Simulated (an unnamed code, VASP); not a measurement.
**One calculation of ZnS, two programs**

File POSCAR:

```
ZnS
1.0
    3.8094952622      0.0000000000      0.0000000000
   -1.9047476311      3.2991196726      0.0000000000
    0.0000000000      0.0000000000     18.6884696635
Zn S
6 6
Direct
    0.0000000000      0.0000000000      0.0000303300
    0.0000000000      0.0000000000      0.5000303300
    0.3333333333      0.6666666667      0.1668077931
    0.6666666667      0.3333333333      0.6668077931
    0.6666666667      0.3333333333      0.3332640908
    0.3333333333      0.6666666667      0.8332640908
    0.0000000000      0.0000000000      0.1251143124
    0.0000000000      0.0000000000      0.6251143124
    0.3333333333      0.6666666667      0.2916509311
    0.6666666667      0.3333333333      0.7916509311
    0.6666666667      0.3333333333      0.4581325425
    0.3333333333      0.6666666667      0.9581325425
```

INCAR.step1

```
SYSTEM = ZnS
  ALGO = Normal
  EDIFF = 1E-4
  ENCUT = 520
  GGA = PE
  ISMEAR = 0
  LASPH = .True.
  LCHARG = .False.
  LREAL = .False.
  LWAVE = .True.
  NBANDS = 66
  NELM = 100
  PREC = Accurate
  SIGMA = 0.02
```

The input INCAR.step2:

```
SYSTEM = ZnS
  ALGO = Normal
  EDIFF = 1E-6
  ENCUT = 520
  ISIF = 2
  ISMEAR = 0
  ISTART = 1
  LASPH = .True.
  LCHARG = .True.
  LELF = .True.
  LMIXTAU = .True.
  LREAL = .False.
  LVHAR = .True.
  LWAVE = .False.
  METAGGA = R2SCAN
  NBANDS = 66
  NELM = 100
  PREC = Accurate
  SIGMA = 0.02
```

KPOINTS

```
k-points
0
Gamma
  6 6 2
  0 0 0
```

Input for the unnamed code:

```yaml
crystal:
  lattice:
    - [3.8094952622, 0.0, 0.0]
    - [-1.9047476311, 3.2991196726, 0.0]
    - [0.0, 0.0, 18.6884696635]
  atoms:
    - { symbol: Zn, position: [0.0, 0.0, 3.033e-05] }
    - { symbol: Zn, position: [0.0, 0.0, 0.50003033] }
    - { symbol: Zn, position: [0.3333333333, 0.6666666667, 0.1668077931] }
    - { symbol: Zn, position: [0.6666666667, 0.3333333333, 0.6668077931] }
    - { symbol: Zn, position: [0.6666666667, 0.3333333333, 0.3332640908] }
    - { symbol: Zn, position: [0.3333333333, 0.6666666667, 0.8332640908] }
    - { symbol: S, position: [0.0, 0.0, 0.1251143124] }
    - { symbol: S, position: [0.0, 0.0, 0.6251143124] }
    - { symbol: S, position: [0.3333333333, 0.6666666667, 0.2916509311] }
    - { symbol: S, position: [0.6666666667, 0.3333333333, 0.7916509311] }
    - { symbol: S, position: [0.6666666667, 0.3333333333, 0.4581325425] }
    - { symbol: S, position: [0.3333333333, 0.6666666667, 0.9581325425] }
basis:
  ecutwfc: 500
kpoints:
  mp_grid: { grid: [6, 6, 2] }
hamiltonian:
  xc: r2scan
scf:
  occupations: { method: gaussian, width: 0.02 }
  n_extra_bands: 48
output:
  forces: false
  stress: false
  eigenvalues: true
  optics: { e_range: [0, 14], sigma: 0.1, nscf_kmesh: { grid: [9, 9, 3] } }
checkpoint:
  read: start.run
  write: ck
  compress: false
  write_wavefunctions: false
  write_every: 100000
```

Alike in both runs: task single point; functional r2SCAN; k mesh 6 × 6 × 2; occupations gaussian, width 0.02 eV; no spin polarisation.

|  | VASP | unnamed code |
| --- | --- | --- |
| version | VASP 6.6.1 | unnamed code |
| potentials or method | VASP PAW PBE potentials, release 64 (Zn, S) | scalar-relativistic, plane waves, PAW |
| plane-wave cutoff (eV) | 520 | 500 |
| valence electrons in the cell | 108 | 108 |

The unnamed code gave:

| Quantity | Value |
| --- | --- |
| gap on the k mesh at the Fermi level (eV) | 2.73 |
| least direct gap on the mesh (eV) | 2.73 |

Problem. Which values does VASP return?

Solution. gap on the k mesh at the Fermi level (eV): 2.74; least direct gap on the mesh (eV): 2.74.

VASP's potentials were made for PBE, not for r2SCAN.

How long it took:

- unnamed code: 8.3 min of wall time on 2 threads of an Intel Xeon 6975P-C (Granite Rapids), started by `dft run input.yaml --threads 2 --pin off --max-ram 5120MiB --backend cpu --events-out ev --progress --plain --runs-dir out`.

Each run was timed once on a shared host, so it is rough. A time includes anything else that the run computed. The unnamed code was a development build.
